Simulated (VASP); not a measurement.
# Ti: single point with PBE

The system is Ti.

```
CELL_PARAMETERS angstrom
2.83217 0.00000 0.00000
0.00000 4.57954 0.00000
0.00000 -2.28977 3.96599
ATOMIC_POSITIONS crystal
Ti 0.00000 0.00000 0.00000
Ti 0.50000 0.66667 0.33333
Ti 0.50000 0.33333 0.66667
```

This isn't the form of Ti at room conditions, which is hcp.

* Program: VASP 6.6.1
* Task: single point
* Functional: PBE
* Potentials or basis: VASP PAW PBE potentials, release 64 (Ti_sv)
* Cutoff: 550 eV
* k mesh: 12 × 8 × 9
* Occupations: gaussian, width 0.1 eV
* Spin: no spin polarisation

- Pressure: -0.2 GPa
- Band gap on the k mesh: zero (bands 18 and 19 overlap by 0.33 eV)

Stress tensor (GPa, compression positive):
```
-0.31  0.00  0.00
 0.00 -0.20  0.01
 0.00  0.01 -0.22
```

Levels at points of the mesh, in eV from the Fermi level:
| k point | band 14 | band 15 | band 16 | band 17 | band 18 | band 19 | band 20 | band 21 | band 22 | band 23 |
| --- | --- | --- | --- | --- | --- | --- | --- | --- | --- | --- |
| (0.00, 0.00, 0.00) | -1.93 | -0.71 | -0.71 | -0.61 | -0.61 | -0.03 | 0.68 | 1.29 | 1.29 | 1.81 |
| (0.50, 0.00, 0.00) | -2.07 | -2.07 | -1.73 | -1.61 | -1.61 | 1.06 | 1.06 | 1.25 | 1.25 | 2.93 |
| (0.00, 0.50, 0.00) | -3.57 | -2.61 | -0.40 | -0.39 | -0.35 | 0.06 | 0.53 | 1.04 | 1.10 | 1.91 |
| (0.50, 0.50, 0.00) | -2.10 | -1.68 | -1.16 | -0.68 | -0.63 | 0.36 | 0.81 | 0.92 | 1.04 | 2.22 |

Wall time 3.8 min on 4 MPI ranks on Intel(R) Xeon(R) 6975P-C (Granite Rapids) (shared host), peak memory 1 GiB a rank.
